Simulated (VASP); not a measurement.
Write the native input for VASP 6.6.1 that does the following.

| Quantity | Value |
| --- | --- |
| Task | single point |
| Functional | r2SCAN |
| Potentials or basis | VASP PAW PBE potentials, release 64 (Ca_sv) |
| Cutoff | 550 eV |
| k mesh | 10 × 10 × 10 |
| Occupations | fermi-dirac, width 0.05 eV |
| Spin | no spin polarisation |
| Dipole correction | no |
| Further INCAR settings | ALGO = Normal; EDIFF = 1e-06; NBANDS = 11 |

The system is Ca.

```xyz
1
Lattice="-2.2400 2.2400 2.2400 2.2400 -2.2400 2.2400 2.2400 2.2400 -2.2400" Properties=species:S:1:pos:R:3 pbc="T T T"
Ca    0.0000    0.0000    0.0000
```

This isn't the form of Ca at room conditions, which is fcc.

The input as run:

POSCAR

```
Ca
1.0
   -2.2400000000      2.2400000000      2.2400000000
    2.2400000000     -2.2400000000      2.2400000000
    2.2400000000      2.2400000000     -2.2400000000
Ca
1
Direct
    0.0000000000      0.0000000000      0.0000000000
```

INCAR.step1

```
SYSTEM = Ca
PREC = Accurate
ENCUT = 550
ISMEAR = -1
SIGMA = 0.05
LREAL = .False.
LASPH = .True.
NELM = 120
NBANDS = 11
GGA = PE
ALGO = Normal
EDIFF = 1E-5
LWAVE = .True.
LCHARG = .False.
GGA_COMPAT = .False.
```

INCAR.step2

```
SYSTEM = Ca
PREC = Accurate
ENCUT = 550
EDIFF = 1E-6
ISMEAR = -1
SIGMA = 0.05
LREAL = .False.
LASPH = .True.
NELM = 120
ALGO = Normal
ISIF = 2
LWAVE = .False.
LCHARG = .False.
METAGGA = R2SCAN
LMIXTAU = .True.
NBANDS = 11
ISTART = 1
GGA_COMPAT = .False.
```

KPOINTS

```
Automatic mesh
0
Gamma
  10 10 10
  0 0 0
```

Potentials or basis: VASP PAW PBE potentials, release 64 (Ca_sv).

Run with:

```console
$ cat potpaw_PBE.64/Ca_sv/POTCAR > POTCAR
$ cp INCAR.step1 INCAR
$ mpirun -np 1 vasp_std > vasp.out
$ cp INCAR.step2 INCAR
$ mpirun -np 1 vasp_std > vasp.out
```

Results of the run:

```
Pressure               : -0.6 GPa
Band gap on the k mesh : zero (bands 5 and 6 overlap by 0.40 eV)
```

Caveat: the PAW data sets were made with another functional, which shifts forces and pressure a little.

Run time: 63 s on 1 thread of AMD EPYC 7R13 Processor (Zen 3), with other jobs on the host, peak memory 0.15 GiB.
